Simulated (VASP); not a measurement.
# HgTe (F-43m) in VASP: relaxation of cell and atoms with PBEsol

Aim: the relaxation of cell and atoms of HgTe with PBEsol.

Program: VASP 6.6.1. These are calculated values, not measurements. Logs are shortened: lines on timing, memory, paths and dates and some standing lists are left out, and cuts for length are marked.

**1. The cell of the first run**

It takes space group F-43m (No. 216, cubic). The conventional cell has a = 6.393 Å, b = 6.393 Å, c = 6.393 Å, α = 90.00°, β = 90.00°, γ = 90.00°. Hg (site symmetry -43m) has 4 Te at 2.77 Å within 3.6 Å. Within 3.6 Å of Te (site symmetry -43m) lie 4 Hg at 2.77 Å.

**2. Relaxation of cell and atoms, PBEsol**

INCAR

```
ALGO     = Normal         # electronic algorithm
EDIFF    = 1E-7           # SCF threshold, eV
EDIFFG   = -0.01          # ionic threshold
ENCUT    = 500            # plane-wave cutoff, eV
GGA      = PS             # functional
GGA_COMPAT= F            
IBRION   = 2              # ionic algorithm
ISIF     = 3              # what is computed and relaxed
ISMEAR   = -1             # smearing method
LASPH    = T              # aspherical terms in the spheres
LCHARG   = F              # write CHGCAR
LREAL    = F              # projectors in reciprocal space
LWAVE    = F              # write WAVECAR
NELM     = 120            # most SCF steps
NELMIN   = 4            
NSW      = 100            # ionic steps
PREC     = Accurate       # precision mode
SIGMA    = 0.03           # smearing width, eV
```

KPOINTS

```
k-points
0
Gamma
  6 6 6
```

POSCAR

```
HgTe
1.0
    0.0000000000      3.1965974200      3.1965974200
    3.1965974200      0.0000000000      3.1965974200
    3.1965974200      3.1965974200      0.0000000000
Hg Te
1 1
Direct
    0.0000000000      0.0000000000      0.0000000000
    0.7500000000      0.7500000000      0.7500000000
```

Potentials or basis: VASP PAW PBE potentials, release 64 (Hg, Te).

Launch:

```
$ cat potpaw_PBE.64/Hg/POTCAR potpaw_PBE.64/Te/POTCAR > POTCAR
$ mpirun -np 1 vasp_std > vasp.out
```

OUTCAR:

```text
EDIFF = 1E-7
   EDIFFG = -0.01
   ENCUT = 500
   GGA = PS
   IBRION = 2
   ISIF = 3
   ISMEAR = -1
   LASPH = T
   LREAL = F
   NELM = 120
   NELMIN = 4
   NSW = 100
   PREC = Accurate

 ion  position               nearest neighbor table
   1  0.000  0.000  0.000-   2 2.77   2 2.77   2 2.77   2 2.77
   2  0.750  0.750  0.750-   1 2.77   1 2.77   1 2.77   1 2.77

  LATTYP: Found a face centered cubic cell.
 ALAT       =     6.3931948400

  Lattice vectors:

 A1 = (   0.0000000000,   3.1965974200,   3.1965974200)
 A2 = (   3.1965974200,   0.0000000000,   3.1965974200)
 A3 = (   3.1965974200,   3.1965974200,   0.0000000000)

Analysis of symmetry for initial positions (statically):
=====================================================================
 Subroutine PRICEL returns:
 Original cell was already a primitive cell.

 Routine SETGRP: Setting up the symmetry group for a
 face centered cubic supercell.

 Subroutine GETGRP returns: Found 24 space group operations
 (whereof 24 operations were pure point group operations)
 out of a pool of 48 trial point group operations.

The static configuration has the point symmetry T_d .

Analysis of symmetry for dynamics (positions and initial velocities):
=====================================================================
 Subroutine PRICEL returns:
 Original cell was already a primitive cell.

 Routine SETGRP: Setting up the symmetry group for a
 face centered cubic supercell.

 Subroutine GETGRP returns: Found 24 space group operations
 (whereof 24 operations were pure point group operations)
 out of a pool of 48 trial point group operations.

The dynamic configuration has the point symmetry T_d .

 Subroutine INISYM returns: Found 24 space group operations
 (whereof 24 operations are pure point group operations),
 and found     1 'primitive' translations

----------------------------------------------------------------------------------------

                                     Primitive cell

  volume of cell :      65.3272

  direct lattice vectors                    reciprocal lattice vectors
     0.000000000  3.196597420  3.196597420    -0.156416318  0.156416318  0.156416318
     3.196597420  0.000000000  3.196597420     0.156416318 -0.156416318  0.156416318
     3.196597420  3.196597420  0.000000000     0.156416318  0.156416318 -0.156416318

  length of vectors
     4.520671425  4.520671425  4.520671425     0.270921011  0.270921011  0.270921011

  position of ions in fractional coordinates (direct lattice)
     0.000000000  0.000000000  0.000000000
     0.750000000  0.750000000  0.750000000

  ion indices of the primitive-cell ions
   primitive index   ion index
                 1           1
                 2           2

----------------------------------------------------------------------------------------

 KPOINTS: k-points

Automatic generation of k-mesh.
 Grid dimensions read from file:
 generate k-points for:    6    6    6

 Generating k-lattice:

  Cartesian coordinates                     Fractional coordinates (reciprocal lattice)
    -0.026069386  0.026069386  0.026069386     0.166666667  0.000000000  0.000000000
     0.026069386 -0.026069386  0.026069386     0.000000000  0.166666667  0.000000000
     0.026069386  0.026069386 -0.026069386     0.000000000  0.000000000  0.166666667

  Length of vectors
     0.045153502  0.045153502  0.045153502

  Shift w.r.t. Gamma in fractional coordinates (k-lattice)
     0.000000000  0.000000000  0.000000000

 Subroutine IBZKPT returns following result:
 ===========================================

 Found     16 irreducible k-points:

 Following reciprocal coordinates:
            Coordinates               Weight
  0.000000  0.000000  0.000000      1.000000
  0.166667  0.000000  0.000000      8.000000
  0.333333  0.000000  0.000000      8.000000
  0.500000  0.000000  0.000000      4.000000
  0.166667  0.166667  0.000000      6.000000
  0.333333  0.166667  0.000000     24.000000
[... 8 lines left out ...]
 -0.333333  0.333333  0.166667     24.000000
 -0.333333  0.500000  0.166667     12.000000
   k-points           NKPTS =     16   k-points in BZ     NKDIM =     16   number of bands    NBANDS=     13
   number of dos      NEDOS =    301   number of ions     NIONS =      2
   total plane-waves  NPLWV =  46656
   dimension x,y,z NGX =    36 NGY =   36 NGZ =   36
   dimension x,y,z NGXF=    72 NGYF=   72 NGZF=   72
   ions per type =               1   1
   NGX,Y,Z   is equivalent  to a cutoff of  13.24, 13.24, 13.24 a.u.
   NGXF,Y,Z  is equivalent  to a cutoff of  26.48, 26.48, 26.48 a.u.
 SYSTEM =  unknown system
   PREC   = accura    normal or accurate (medium, high low for compatibility)
   ISTART =      0    job   : 0-new  1-cont  2-samecut
   ICHARG =      2    charge: 1-file 2-atom 10-const
   ISPIN  =      1    spin polarized calculation?
   LNONCOLLINEAR =      F non collinear calculations
   LSORBIT =      F    spin-orbit coupling
   LASPH  =      T    aspherical Exc in radial PAW
   ENCUT  =  500.0 eV  36.75 Ry    6.06 a.u.   8.24  8.24  8.24*2*pi/ulx,y,z
   NELM   =    120;   NELMIN=  4; NELMDL= -5     # of ELM steps
   EDIFF  = 0.1E-06   stopping-criterion for ELM
   LREAL  =      F    real-space projection
   EDIFFG = -.1E-01   stopping-criterion for IOM
   NSW    =    100    number of steps for IOM
   IBRION =      2    ionic relax: 0-MD 1-quasi-New 2-CG
   NFREE  =      1    steps in history (QN), initial steepest desc. (CG)
   ISIF   =      3    stress and relaxation
   ISYM   =      2    0-nonsym 1-usesym 2-fastsym
   POTIM  = 0.5000    time-step for ionic-motion
   TEBEG  =    0.0;   TEEND  =   0.0 temperature during run
   PSTRESS=    0.0 pullay stress
   NELECT =      18.0000    total number of electrons
   NUPDOWN=      -1.0000    fix difference up-down
   EMIN   =  10.00;   EMAX   =-10.00  energy-range for DOS
   EFERMI =   0.00;   METHOD = LEGACY
   ISMEAR =    -1;   SIGMA  =   0.03  broadening in eV -4-tet -1-fermi 0-gaus
   EFERMI_NEDOS =   21; number of points for ismear=-14 and -15
   IALGO  =     38    algorithm
   IMIX   =      4    mixing-type and parameters
     AMIX     =   0.40;   BMIX     =  1.00
     AMIX_MAG =   1.60;   BMIX_MAG =  1.00
  volume/ion in A,a.u.               =      32.66       220.42
  Fermi-wavevector in a.u.,A,eV,Ry     =   1.065290  2.013106 15.440464  1.134842
  Thomas-Fermi vector in A             =   2.200836
   LORBIT       =      0    0 simple, 1 ext, 2 COOP (PROOUT), +10 PAW based schemes
   GGA     = PS    functional components
   LHFCALC =     F    Hartree Fock is set to
   AEXX    =    0.0000 exact exchange contribution
   IVDW    =     0    specifies the selected vdW correction
   LEPSILON=     F    determine dielectric tensor
   LRPA    =     F    only Hartree local field effects (RPA)
 conjugate gradient relaxation of ions
 non-spin polarized calculation
  energy-cutoff  :      500.00
  volume of cell :       65.33
 maximum number of plane-waves:      1676
 NGX is ok and might be reduce to    36

--------------------------------------- Ionic step        1  -------------------------------------------

 number of electron      17.9999998 magnetization

 Free energy of the ion-electron system (eV)
  ---------------------------------------------------
  ext. energy  EPLUGINS =         0.00000000
  ---------------------------------------------------
  free energy    TOTEN  =        -4.33117786 eV

  energy without entropy =       -4.33064675  energy(sigma->0) =       -4.33091230

------------------------ aborting loop because EDIFF is reached ----------------------------------------

  FORCE on cell =-STRESS in cart. coord.  units (eV):
  Direction    XX          YY          ZZ          XY          YZ          ZX
  --------------------------------------------------------------------------------------
  -------------------------------------------------------------------------------------
  Total        1.1571225      1.1571225      1.1571225      0.0000000      0.0000000      0.0000000
  in kB       28.3789352     28.3789352     28.3789352      0.0000000      0.0000000      0.0000000
  external PRESSURE =      28.3789352 kB  Pullay stress =       0.0000000 kB

 VOLUME and BASIS-vectors are now :
 -----------------------------------------------------------------------------
  energy-cutoff  :      500.00
  volume of cell :       65.33
      direct lattice vectors                 reciprocal lattice vectors
     0.000000000  3.196597420  3.196597420    -0.156416318  0.156416318  0.156416318
     3.196597420  0.000000000  3.196597420     0.156416318 -0.156416318  0.156416318
     3.196597420  3.196597420  0.000000000     0.156416318  0.156416318 -0.156416318
[... 37 lines left out ...]
 POSITION                                       TOTAL-FORCE (eV/Angst)
 -----------------------------------------------------------------------------------
      0.00000      3.28582      3.28582        -0.000000     -0.000000     -0.000000
      4.92873      4.92873      4.92873         0.000000      0.000000      0.000000
 -----------------------------------------------------------------------------------
    total drift:                               -0.000000     -0.000000      0.000000

  FREE ENERGIE OF THE ION-ELECTRON SYSTEM (eV)
  ---------------------------------------------------
  free  energy   TOTEN  =        -4.3589757011 eV

  energy  without entropy=       -4.3584418389  energy(sigma->0) =       -4.35870877

--------------------------------------- Ionic step        3  -------------------------------------------

 number of electron      18.0000002 magnetization

 Free energy of the ion-electron system (eV)
  ---------------------------------------------------
  ext. energy  EPLUGINS =         0.00000000
  ---------------------------------------------------
  free energy    TOTEN  =        -4.36407141 eV

  energy without entropy =       -4.36353877  energy(sigma->0) =       -4.36380509

 E-fermi :   2.7135     XC(G=0):  -8.8188

 val. band max:        2.6926667147   @ k =   0.0000   0.0000   0.0000
 cond. band min:       3.3263679903   @ k =   0.5000   0.0000   0.0000
 fundamental gap:      0.6337012756
 Fermi energy:         2.7134959814

 k-point     1 :       0.0000    0.0000    0.0000
  band No.  band energies     occupation
      1      -9.1498      2.00000
      2      -4.5113      2.00000
      3      -4.5113      2.00000
      4      -4.5113      2.00000
      5      -4.0068      2.00000
      6      -4.0068      2.00000
      7       1.8255      2.00000
      8       2.6927      1.33385
      9       2.6927      1.33385
     10       2.6927      1.33385
     11       6.9146      0.00000
     12       6.9146      0.00000
     13       6.9146      0.00000

 k-point     2 :       0.1667    0.0000    0.0000
  band No.  band energies     occupation
      1      -9.0225      2.00000
      2      -4.4770      2.00000
      3      -4.4770      2.00000
      4      -4.4568      2.00000
      5      -4.0095      2.00000
      6      -4.0095      2.00000
      7       0.3154      2.00000
      8       2.4153      1.99990
      9       2.4153      1.99990
     10       3.4249      0.00000
     11       6.9128      0.00000
[... 246 lines left out ...]
 POSITION                                       TOTAL-FORCE (eV/Angst)
 -----------------------------------------------------------------------------------
      0.00000      0.00000      0.00000        -0.000000      0.000000     -0.000000
      4.88923      4.88923      4.88923         0.000000     -0.000000      0.000000
 -----------------------------------------------------------------------------------
    total drift:                                0.000000      0.000000      0.000000

  FREE ENERGIE OF THE ION-ELECTRON SYSTEM (eV)
  ---------------------------------------------------
  free  energy   TOTEN  =        -4.3640714121 eV

  energy  without entropy=       -4.3635387735  energy(sigma->0) =       -4.36380509

 reached required accuracy - stopping structural energy minimisation
```

It took 54 s on 1 thread of Intel Xeon (Emerald Rapids), shared host; peak memory 0.21 GiB.

Results:

```yaml
Free_energy: -4.3641 eV
Relaxed_volume: 34.63 Å³/atom
Relaxed_cell: a = 4.610 Å, b = 4.610 Å, c = 4.610 Å, α = 60.00°, β = 60.00°, γ = 60.00°
Space_group_after_relaxing_to_0.1_Å: F-43m (No. 216)
Energy_gained_by_relaxing: 16.4 meV/atom
Ionic_steps: 3
Pressure_after_relaxing: 0.0 GPa
Band_gap_on_the_k_mesh: zero (filled and empty bands touch)
```

Step by step:
```
step  energy change (eV)  largest force (eV/Å)  pressure (GPa)  volume (Å³)
   1              0.0000                0.0000            2.84        65.33
   2             -0.0278                0.0000           -0.94        70.95
   3             -0.0329                0.0000            0.01        69.26
```

Final structure:
```
Hg Te
1.0
     0.00000    3.25949    3.25949
     3.25949    0.00000    3.25949
     3.25949    3.25949    0.00000
Hg Te
1 1
Direct
  0.00000 0.00000 0.00000
  0.75000 0.75000 0.75000
```

Caveat: semilocal functionals underestimate gaps, and a narrow one can read as zero; the PAW data sets were made with another functional, which shifts forces and pressure a little; spin-orbit coupling is left out, which moves the levels of the heavy elements.

The gap in the log of VASP goes by the Fermi energy; the results here count the filled bands.